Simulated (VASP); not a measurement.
Here is a VASP 6.6.1 calculation.

The input INCAR:

```
ALGO = Normal ; EDIFF = 1E-6
ENCUT = 500 ; GGA = PE
GGA_COMPAT = False ; ISIF = 2
ISMEAR = -1 ; IVDW = 13
LASPH = True ; LCHARG = False
LREAL = False ; LWAVE = False
NBANDS = 16 ; NELM = 120
PREC = Accurate ; SIGMA = 0.05
```

File KPOINTS:

```
k-points
0
Gamma
  7 7 7
```

Contents of POSCAR:

```
TaTe
1.0
    3.3884587731      0.0000000000      0.0000000000
    0.0000000000      3.3884587731      0.0000000000
    0.0000000000      0.0000000000      3.3884587731
Ta Te
1 1
Direct
    0.0000000000      0.0000000000      0.0000000000
    0.5000000000      0.5000000000      0.5000000000
```

Potentials or basis: VASP PAW PBE potentials, release 64 (Ta_pv, Te).

Command:

```sh
$ cat potpaw_PBE.64/Ta_pv/POTCAR potpaw_PBE.64/Te/POTCAR > POTCAR
$ mpirun -np 1 vasp_std > vasp.out
```

**Question.** Predict the band gap on the k mesh.

**Answer.** Zero (an odd number of electrons rules out a gap without spin polarisation).

**Question.** What does it give for the pressure?

**Answer.** 0.0 GPa.

**Question.** Predict the dispersion energy per atom.

**Answer.** -0.510 eV.

Caveat: spin-orbit coupling is left out, which moves the levels of the heavy elements; an odd number of electrons without spin polarisation forces a metal; a magnetic or distorted state may lie lower.

Run time: the PBE+D4 single point behind this (2 atoms in its input) took 15 s of wall time on one MPI rank of Intel Xeon 8481C. The host was shared with other jobs.
